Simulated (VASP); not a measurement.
Runs of VASP 6.6.1 on Cr. The structure is that of space group Pm-3m (No. 221), or close to it. The cells are those of the table. This isn't the form of Cr at room conditions, which is bcc.

```tsv
cell	gap on the mesh (eV)	pressure (GPa)	moment (μB)
a = 3.420 Å, angles 60.0°, 2 atoms	none	(b)	0.00
a = 3.326 Å, angles 60.0°, 2 atoms	none	5.9	0.00
a = 3.465 Å, angles 60.0°, 2 atoms	none	(a)	0.00
a = 3.374 Å, angles 60.0°, 2 atoms	none	2.9	0.00
a = 3.552 Å, angles 60.0°, 2 atoms	none	-3.6	0.00
```

Alike in all rows: task single point; level revPBE; potentials or basis VASP PAW PBE potentials, release 64 (Cr_pv); spin collinear, antiferromagnetic start; k mesh 13 × 13 × 13; cutoff (eV) 520; smearing fermi-dirac 0.05 eV.

Task: Fill in the values left out.

Result: (a) -0.9; (b) 0.5.

Caveats: the antiferromagnetic order is the one typed at the start, and another may lie lower; the PAW data sets were made with another functional, which shifts forces and pressure a little; an empty level that is flat over the whole mesh can mark a ghost state of the potentials, or a narrow d or f band (at least some runs); the cell stands under pressure (at least some runs); the cell stands under tension (at least some runs).

A gap of «none» marks levels without a gap at the run's occupations.

Timing: 5 timed runs behind this (revPBE single point; inputs of 2 atoms) took 1.8 to 2.2 min of wall time each (median 2.1 min), on one MPI rank of Intel Xeon Platinum 8488C (Sapphire Rapids). Launch command: `mpirun -np 1 vasp_std > vasp.out`. The machines were shared with other jobs.
